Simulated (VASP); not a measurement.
# BaO (Fm-3m) in VASP: notebook

BaO is run at these levels: PBE; tasks: single point.

All numbers are computed with VASP 6.6.1; they aren't measurements. Logs are shortened: lines on timing, memory, paths and dates and some standing lists are left out, and cuts for length are marked.

### Step 1. The cell of the first run

The structure is cubic, space group Fm-3m (No. 225). Conventional cell: a = 5.574 Å, b = 5.574 Å, c = 5.574 Å, α = 90.00°, β = 90.00°, γ = 90.00°. Within 3.7 Å of Ba (site symmetry m-3m) lie 6 O at 2.79 Å. Within 3.7 Å of O (site symmetry m-3m) lie 6 Ba at 2.79 Å.

### Step 2. Single point, PBE

Input file INCAR:

```
ALGO = Normal
EDIFF = 1E-6
ENCUT = 600
GGA = PE
GGA_COMPAT = False
ISIF = 2
ISMEAR = 0
LASPH = True
LCHARG = False
LREAL = False
LWAVE = False
NBANDS = 15
NELM = 120
PREC = Accurate
SIGMA = 0.02
```

Input file KPOINTS:

```
k-points
0
Gamma
  8 8 8
```

Input file POSCAR:

```
BaO
1.0
    0.0000000000      2.7869987901      2.7869987901
    2.7869987901      0.0000000000      2.7869987901
    2.7869987901      2.7869987901      0.0000000000
Ba O
1 1
Direct
    0.0000000000      0.0000000000      0.0000000000
    0.5000000000      0.5000000000      0.5000000000
```

Potentials or basis: VASP PAW PBE potentials, release 64 (Ba_sv, O).

The run is started by

```console
$ cat potpaw_PBE.64/Ba_sv/POTCAR potpaw_PBE.64/O/POTCAR > POTCAR
$ mpirun -np 1 vasp_std > vasp.out
```

OUTCAR:

```text
EDIFF = 1E-6
   ENCUT = 600
   GGA = PE
   ISIF = 2
   ISMEAR = 0
   LASPH = True
   LREAL = False
   NELM = 120
   PREC = Accurate

 ion  position               nearest neighbor table
   1  0.000  0.000  0.000-   2 2.79   2 2.79   2 2.79   2 2.79   2 2.79   2 2.79
   2  0.500  0.500  0.500-   1 2.79   1 2.79   1 2.79   1 2.79   1 2.79   1 2.79

  LATTYP: Found a face centered cubic cell.
 ALAT       =     5.5739975802

  Lattice vectors:

 A1 = (   0.0000000000,   2.7869987901,   2.7869987901)
 A2 = (   2.7869987901,   0.0000000000,   2.7869987901)
 A3 = (   2.7869987901,   2.7869987901,   0.0000000000)

Analysis of symmetry for initial positions (statically):
=====================================================================
 Subroutine PRICEL returns:
 Original cell was already a primitive cell.

 Routine SETGRP: Setting up the symmetry group for a
 face centered cubic supercell.

 Subroutine GETGRP returns: Found 48 space group operations
 (whereof 48 operations were pure point group operations)
 out of a pool of 48 trial point group operations.

The static configuration has the point symmetry O_h .

Analysis of symmetry for dynamics (positions and initial velocities):
=====================================================================
 Subroutine PRICEL returns:
 Original cell was already a primitive cell.

 Routine SETGRP: Setting up the symmetry group for a
 face centered cubic supercell.

 Subroutine GETGRP returns: Found 48 space group operations
 (whereof 48 operations were pure point group operations)
 out of a pool of 48 trial point group operations.

The dynamic configuration has the point symmetry O_h .

 Subroutine INISYM returns: Found 48 space group operations
 (whereof 48 operations are pure point group operations),
 and found     1 'primitive' translations

----------------------------------------------------------------------------------------

                                     Primitive cell

  volume of cell :      43.2953

  direct lattice vectors                    reciprocal lattice vectors
     0.000000000  2.786998790  2.786998790    -0.179404455  0.179404455  0.179404455
     2.786998790  0.000000000  2.786998790     0.179404455 -0.179404455  0.179404455
     2.786998790  2.786998790  0.000000000     0.179404455  0.179404455 -0.179404455

  length of vectors
     3.941411487  3.941411487  3.941411487     0.310737632  0.310737632  0.310737632

  position of ions in fractional coordinates (direct lattice)
     0.000000000  0.000000000  0.000000000
     0.500000000  0.500000000  0.500000000

  ion indices of the primitive-cell ions
   primitive index   ion index
                 1           1
                 2           2

----------------------------------------------------------------------------------------

 KPOINTS: k-points

Automatic generation of k-mesh.
 Grid dimensions read from file:
 generate k-points for:    8    8    8

 Generating k-lattice:

  Cartesian coordinates                     Fractional coordinates (reciprocal lattice)
    -0.022425557  0.022425557  0.022425557     0.125000000  0.000000000  0.000000000
     0.022425557 -0.022425557  0.022425557     0.000000000  0.125000000  0.000000000
     0.022425557  0.022425557 -0.022425557     0.000000000  0.000000000  0.125000000

  Length of vectors
     0.038842204  0.038842204  0.038842204

  Shift w.r.t. Gamma in fractional coordinates (k-lattice)
     0.000000000  0.000000000  0.000000000

 Subroutine IBZKPT returns following result:
 ===========================================

 Found     29 irreducible k-points:

 Following reciprocal coordinates:
            Coordinates               Weight
  0.000000  0.000000  0.000000      1.000000
  0.125000  0.000000  0.000000      8.000000
  0.250000  0.000000  0.000000      8.000000
  0.375000  0.000000  0.000000      8.000000
  0.500000  0.000000  0.000000      4.000000
  0.125000  0.125000  0.000000      6.000000
[... 16 lines left out ...]
  0.500000  0.250000  0.125000     48.000000
 -0.375000  0.250000  0.125000     24.000000
 [... further k-points ...]
   k-points           NKPTS =     29   k-points in BZ     NKDIM =     29   number of bands    NBANDS=     15
   number of dos      NEDOS =    301   number of ions     NIONS =      2
   total plane-waves  NPLWV =  32768
   dimension x,y,z NGX =    32 NGY =   32 NGZ =   32
   dimension x,y,z NGXF=    64 NGYF=   64 NGZF=   64
   ions per type =               1   1
   NGX,Y,Z   is equivalent  to a cutoff of  13.50, 13.50, 13.50 a.u.
   NGXF,Y,Z  is equivalent  to a cutoff of  26.99, 26.99, 26.99 a.u.
 SYSTEM =  unknown system
   PREC   = accura    normal or accurate (medium, high low for compatibility)
   ISTART =      0    job   : 0-new  1-cont  2-samecut
   ICHARG =      2    charge: 1-file 2-atom 10-const
   ISPIN  =      1    spin polarized calculation?
   LNONCOLLINEAR =      F non collinear calculations
   LSORBIT =      F    spin-orbit coupling
   LASPH  =      T    aspherical Exc in radial PAW
   ENCUT  =  600.0 eV  44.10 Ry    6.64 a.u.   7.87  7.87  7.87*2*pi/ulx,y,z
   NELM   =    120;   NELMIN=  2; NELMDL= -5     # of ELM steps
   EDIFF  = 0.1E-05   stopping-criterion for ELM
   LREAL  =      F    real-space projection
   EDIFFG = 0.1E-04   stopping-criterion for IOM
   NSW    =      0    number of steps for IOM
   IBRION =     -1    ionic relax: 0-MD 1-quasi-New 2-CG
   NFREE  =      0    steps in history (QN), initial steepest desc. (CG)
   ISIF   =      2    stress and relaxation
   ISYM   =      2    0-nonsym 1-usesym 2-fastsym
   POTIM  = 0.5000    time-step for ionic-motion
   TEBEG  =    0.0;   TEEND  =   0.0 temperature during run
   PSTRESS=    0.0 pullay stress
   NELECT =      16.0000    total number of electrons
   NUPDOWN=      -1.0000    fix difference up-down
   EMIN   =  10.00;   EMAX   =-10.00  energy-range for DOS
   EFERMI =   0.00;   METHOD = LEGACY
   ISMEAR =     0;   SIGMA  =   0.02  broadening in eV -4-tet -1-fermi 0-gaus
   EFERMI_NEDOS =   21; number of points for ismear=-14 and -15
   IALGO  =     38    algorithm
   IMIX   =      4    mixing-type and parameters
     AMIX     =   0.40;   BMIX     =  1.00
     AMIX_MAG =   1.60;   BMIX_MAG =  1.00
  volume/ion in A,a.u.               =      21.65       146.09
  Fermi-wavevector in a.u.,A,eV,Ry     =   1.174811  2.220071 18.778505  1.380181
  Thomas-Fermi vector in A             =   2.311202
   LORBIT       =      0    0 simple, 1 ext, 2 COOP (PROOUT), +10 PAW based schemes
   GGA     = PE    functional components
   LHFCALC =     F    Hartree Fock is set to
   AEXX    =    0.0000 exact exchange contribution
   IVDW    =     0    specifies the selected vdW correction
   LEPSILON=     F    determine dielectric tensor
   LRPA    =     F    only Hartree local field effects (RPA)
 non-spin polarized calculation
 Gauss-broadening in eV      SIGMA  =   0.02
  energy-cutoff  :      600.00
  volume of cell :       43.30
 maximum number of plane-waves:      1459
   NGX = 15   NGY = 15   NGZ = 15

 number of electron      16.0000002 magnetization

 Free energy of the ion-electron system (eV)
  ---------------------------------------------------
  ext. energy  EPLUGINS =         0.00000000
  ---------------------------------------------------
  free energy    TOTEN  =       -11.80658003 eV

  energy without entropy =      -11.80658003  energy(sigma->0) =      -11.80658003

 E-fermi :   1.9018     XC(G=0):  -9.5327

 val. band max:        1.7449480962   @ k =   0.5000   0.5000   0.0000
 cond. band min:       3.7829733569   @ k =   0.5000   0.5000   0.0000
 fundamental gap:      2.0380252607
 Fermi energy:         1.9017754803

 k-point     1 :       0.0000    0.0000    0.0000
  band No.  band energies     occupation
      1     -24.1668      2.00000
      2     -13.2159      2.00000
      3      -8.7151      2.00000
      4      -8.7151      2.00000
      5      -8.7151      2.00000
      6       1.4513      2.00000
      7       1.4513      2.00000
      8       1.4513      2.00000
      9       5.2116      0.00000
     10       6.4387      0.00000
     11       6.4387      0.00000
     12       6.4387      0.00000
     13       8.6573      0.00000
     14       8.6573      0.00000
     15      11.7054      0.00000

 k-point     2 :       0.1250    0.0000    0.0000
  band No.  band energies     occupation
      1     -24.1334      2.00000
      2     -13.3151      2.00000
      3      -8.7502      2.00000
      4      -8.7327      2.00000
      5      -8.7327      2.00000
      6       1.1196      2.00000
      7       1.2585      2.00000
      8       1.2585      2.00000
      9       5.8411      0.00000
     10       6.3226      0.00000
     11       6.7218      0.00000
     12       6.7218      0.00000
     13       9.0428      0.00000
     14       9.0428      0.00000
     15      12.6398      0.00000

 k-point     3 :       0.2500    0.0000    0.0000
  band No.  band energies     occupation
      1     -24.0512      2.00000
      2     -13.5552      2.00000
      3      -8.8288      2.00000
      4      -8.7743      2.00000
      5      -8.7743      2.00000
      6       0.5018      2.00000
      7       0.8463      2.00000
      8       0.8463      2.00000
      9       6.2106      0.00000
     10       7.4225      0.00000
     11       7.4864      0.00000
     12       7.4864      0.00000
     13      10.0016      0.00000
     14      10.0016      0.00000
     15      14.6510      0.00000
[... 343 lines left out ...]
 k-point    23 :       0.5000    0.2500    0.1250
  band No.  band energies     occupation
      1     -23.9247      2.00000
      2     -13.6932      2.00000
      3      -9.2846      2.00000
      4      -9.1644      2.00000
      5      -8.8311      2.00000
      6       0.3755      2.00000
      7       0.6336      2.00000
      8       1.2278      2.00000
      9       5.8919      0.00000
     10       7.6830      0.00000
     11       9.0257      0.00000
     12       9.1827      0.00000
     13      11.1403      0.00000
     14      12.5666      0.00000
     15      14.3997      0.00000

 k-point    24 :      -0.3750    0.2500    0.1250
  band No.  band energies     occupation
      1     -23.8964      2.00000
      2     -13.7375      2.00000
      3      -9.3047      2.00000
      4      -9.3018      2.00000
      5      -8.8237      2.00000
      6       0.2822      2.00000
      7       0.8636      2.00000
      8       0.9325      2.00000
      9       6.5845      0.00000
     10       7.1841      0.00000
     11       9.4855      0.00000
     12       9.5363      0.00000
     13      11.6849      0.00000
     14      13.3704      0.00000
     15      13.7193      0.00000

 [... further k-points ...]

------------------------ aborting loop because EDIFF is reached ----------------------------------------

  FORCE on cell =-STRESS in cart. coord.  units (eV):
  Direction    XX          YY          ZZ          XY          YZ          ZX
  --------------------------------------------------------------------------------------
  -------------------------------------------------------------------------------------
  Total        0.4056947      0.4056947      0.4056947     -0.0000000      0.0000000     -0.0000000
  in kB       15.0130715     15.0130715     15.0130715     -0.0000000      0.0000000     -0.0000000
  external PRESSURE =      15.0130715 kB  Pullay stress =       0.0000000 kB

 VOLUME and BASIS-vectors are now :
 -----------------------------------------------------------------------------
  energy-cutoff  :      600.00
  volume of cell :       43.30
      direct lattice vectors                 reciprocal lattice vectors
     0.000000000  2.786998790  2.786998790    -0.179404455  0.179404455  0.179404455
     2.786998790  0.000000000  2.786998790     0.179404455 -0.179404455  0.179404455
     2.786998790  2.786998790  0.000000000     0.179404455  0.179404455 -0.179404455

 POSITION                                       TOTAL-FORCE (eV/Angst)
 -----------------------------------------------------------------------------------
      0.00000      0.00000      0.00000         0.000000     -0.000000     -0.000000
      2.78700      2.78700      2.78700        -0.000000      0.000000      0.000000
 -----------------------------------------------------------------------------------
    total drift:                                0.000000     -0.000000      0.000000

  FREE ENERGIE OF THE ION-ELECTRON SYSTEM (eV)
  ---------------------------------------------------
  free  energy   TOTEN  =       -11.8065800332 eV

  energy  without entropy=      -11.8065800332  energy(sigma->0) =      -11.80658003
```

Wall time 21 s (1 thread of Intel Xeon 8259CL, shared host); peak memory 0.18 GiB.

Results:

| Quantity | Value |
| --- | --- |
| Free energy | -11.8066 eV |
| Pressure | 1.5 GPa |
| Band gap on the k mesh | 2.04 eV |

Levels at points of the mesh, in eV from the valence-band top:
| k point | band 5 | band 6 | band 7 | band 8 | band 9 | band 10 | band 11 | band 12 |
| --- | --- | --- | --- | --- | --- | --- | --- | --- |
| (0.00, 0.00, 0.00) | -10.46 | -0.29 | -0.29 | -0.29 | 3.47 | 4.69 | 4.69 | 4.69 |
| (0.50, 0.00, 0.00) | -10.58 | -1.92 | -1.39 | -1.39 | 4.91 | 7.10 | 7.10 | 8.08 |
| (0.50, 0.50, 0.00) | -11.01 | -0.13 | -0.13 | 0.00 | 2.04 | 5.90 | 8.80 | 9.28 |

Caveat: spin-orbit coupling is left out, which moves the levels of the heavy elements. A k mesh can miss the band edges.

### Step 3. Single point, PBE

Input file INCAR:

```
SYSTEM = BaO
  ALGO = Normal
  EDIFF = 1E-6
  ENCUT = 600
  GGA = PE
  GGA_COMPAT = .False.
  ISIF = 2
  ISMEAR = 0
  LASPH = .True.
  LCHARG = .True.
  LELF = .True.
  LREAL = .False.
  LVHAR = .True.
  LWAVE = .False.
  NBANDS = 15
  NELM = 120
  PREC = Accurate
  SIGMA = 0.02
```

Input file KPOINTS:

```
k-points
0
Gamma
  8 8 8
  0 0 0
```

POSCAR is that of step 2.

Potentials or basis: VASP PAW PBE potentials, release 64 (Ba_sv, O).

The run is started by

```console
$ cat potpaw_PBE.64/Ba_sv/POTCAR potpaw_PBE.64/O/POTCAR > POTCAR
$ mpirun -np 1 vasp_std > vasp.out
```

OUTCAR:

```text
SYSTEM = BaO
   EDIFF = 1E-6
   ENCUT = 600
   GGA = PE
   ISIF = 2
   ISMEAR = 0
   LASPH = .True.
   LREAL = .False.
   NELM = 120
   PREC = Accurate

 ion  position               nearest neighbor table
   1  0.000  0.000  0.000-   2 2.79   2 2.79   2 2.79   2 2.79   2 2.79   2 2.79
   2  0.500  0.500  0.500-   1 2.79   1 2.79   1 2.79   1 2.79   1 2.79   1 2.79

  LATTYP: Found a face centered cubic cell.
 ALAT       =     5.5739975802

  Lattice vectors:

 A1 = (   0.0000000000,   2.7869987901,   2.7869987901)
 A2 = (   2.7869987901,   0.0000000000,   2.7869987901)
 A3 = (   2.7869987901,   2.7869987901,   0.0000000000)

Analysis of symmetry for initial positions (statically):
=====================================================================
 Subroutine PRICEL returns:
 Original cell was already a primitive cell.

 Routine SETGRP: Setting up the symmetry group for a
 face centered cubic supercell.

 Subroutine GETGRP returns: Found 48 space group operations
 (whereof 48 operations were pure point group operations)
 out of a pool of 48 trial point group operations.

The static configuration has the point symmetry O_h .
[... 174 lines left out ...]
      5      -8.7151      2.00000
      6       1.4513      2.00000
      7       1.4513      2.00000
      8       1.4513      2.00000
      9       5.2116      0.00000
     10       6.4387      0.00000
     11       6.4387      0.00000
     12       6.4387      0.00000
     13       8.6573      0.00000
     14       8.6573      0.00000
[... 401 lines left out ...]
      2     -13.7375      2.00000
      3      -9.3047      2.00000
      4      -9.3018      2.00000
      5      -8.8237      2.00000
      6       0.2822      2.00000
      7       0.8636      2.00000
      8       0.9325      2.00000
      9       6.5845      0.00000
     10       7.1841      0.00000
     11       9.4855      0.00000
     12       9.5363      0.00000
     13      11.6849      0.00000
     14      13.3704      0.00000
     15      13.7193      0.00000

 [... further k-points ...]

------------------------ aborting loop because EDIFF is reached ----------------------------------------

  FORCE on cell =-STRESS in cart. coord.  units (eV):
  Direction    XX          YY          ZZ          XY          YZ          ZX
  --------------------------------------------------------------------------------------
  -------------------------------------------------------------------------------------
  Total        0.4056947      0.4056947      0.4056947     -0.0000000      0.0000000     -0.0000000
  in kB       15.0130715     15.0130715     15.0130715     -0.0000000      0.0000000     -0.0000000
  external PRESSURE =      15.0130715 kB  Pullay stress =       0.0000000 kB

 VOLUME and BASIS-vectors are now :
 -----------------------------------------------------------------------------
  energy-cutoff  :      600.00
  volume of cell :       43.30
      direct lattice vectors                 reciprocal lattice vectors
     0.000000000  2.786998790  2.786998790    -0.179404455  0.179404455  0.179404455
     2.786998790  0.000000000  2.786998790     0.179404455 -0.179404455  0.179404455
     2.786998790  2.786998790  0.000000000     0.179404455  0.179404455 -0.179404455

 POSITION                                       TOTAL-FORCE (eV/Angst)
 -----------------------------------------------------------------------------------
      0.00000      0.00000      0.00000         0.000000     -0.000000     -0.000000
      2.78700      2.78700      2.78700        -0.000000      0.000000      0.000000
 -----------------------------------------------------------------------------------
    total drift:                                0.000000     -0.000000      0.000000

  FREE ENERGIE OF THE ION-ELECTRON SYSTEM (eV)
  ---------------------------------------------------
  free  energy   TOTEN  =       -11.8065800332 eV

  energy  without entropy=      -11.8065800332  energy(sigma->0) =      -11.80658003
```

stdout:

```text
POSCAR found type information on POSCAR BaO
 POSCAR found :  2 types and       2 ions
 scaLAPACK will be used
 LDA part: xc-table for (Slater+PW92), standard interpolation
 POSCAR, INCAR and KPOINTS ok, starting setup
 FFT: planning ... GRIDC
 FFT: planning ... GRID_SOFT
 FFT: planning ... GRID
 WAVECAR not read
 entering main loop
```

Wall time 20 s (1 thread of Intel Xeon 8259CL, shared host); peak memory 0.18 GiB.

What came out:

| Property | Result |
| --- | --- |
| Free energy | -11.8066 eV |
| Pressure | 1.5 GPa |
| Band gap on the k mesh | 2.04 eV |

Caveat: spin-orbit coupling is left out, which moves the levels of the heavy elements. A k mesh can miss the band edges.
